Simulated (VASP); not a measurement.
Wanted: the native input for a VASP 6.6.1 run.

```
Task                   : single point
Functional             : PBE
Potentials or basis    : VASP PAW PBE potentials, release 64 (Bi_d, S)
Cutoff                 : 500 eV
k mesh                 : 10 × 10 × 10
Occupations            : gaussian, width 0.05 eV
Spin                   : no spin polarisation
Dipole correction      : no
Further INCAR settings : ALGO = Normal; EDIFF = 1e-06; NBANDS = 18
```

The structure of BiS lies in POSCAR:

```
BiS
1.0
    3.5212308472      0.0000000000      0.0000000000
    0.0000000000      3.5212308472      0.0000000000
    0.0000000000      0.0000000000      3.5212308472
Bi S
1 1
Direct
    0.0000000000      0.0000000000      0.0000000000
    0.5000000000      0.5000000000      0.5000000000
```

These files were run (other wordings do the same):

INCAR

```
PREC     = Accurate       # precision mode
ENCUT    = 500            # plane-wave cutoff, eV
EDIFF    = 1E-6           # SCF threshold, eV
ISMEAR   = 0              # smearing method
SIGMA    = 0.05           # smearing width, eV
LREAL    = False          # projectors in reciprocal space
LASPH    = True           # aspherical terms in the spheres
NELM     = 120            # most SCF steps
ALGO     = Normal         # electronic algorithm
ISIF     = 2              # what is computed and relaxed
LWAVE    = False          # write WAVECAR
LCHARG   = True           # write CHGCAR
GGA      = PE             # functional
LELF     = True           # ELF
LVHAR    = True         
NBANDS   = 18             # bands
GGA_COMPAT= False
```

KPOINTS

```
regular mesh
0
Gamma
  10 10 10
```

Potentials or basis: VASP PAW PBE potentials, release 64 (Bi_d, S).

The run is started by

```sh
$ cat potpaw_PBE.64/Bi_d/POTCAR potpaw_PBE.64/S/POTCAR > POTCAR
$ mpirun -np 1 vasp_std > vasp.out
```

It gave:

```
Pressure               : 4.0 GPa
Band gap on the k mesh : zero (an odd number of electrons rules out a gap without spin polarisation)
```

Caveat: the cell stands under pressure; spin-orbit coupling is left out, which moves the levels of the heavy elements; an odd number of electrons without spin polarisation forces a metal; a magnetic or distorted state may lie lower.

It took 34 s on 1 thread of Intel(R) Xeon(R) Platinum 8259CL CPU @ 2.50GHz (Skylake/Cascade Lake), with other jobs on the host, peak memory 0.17 GiB.
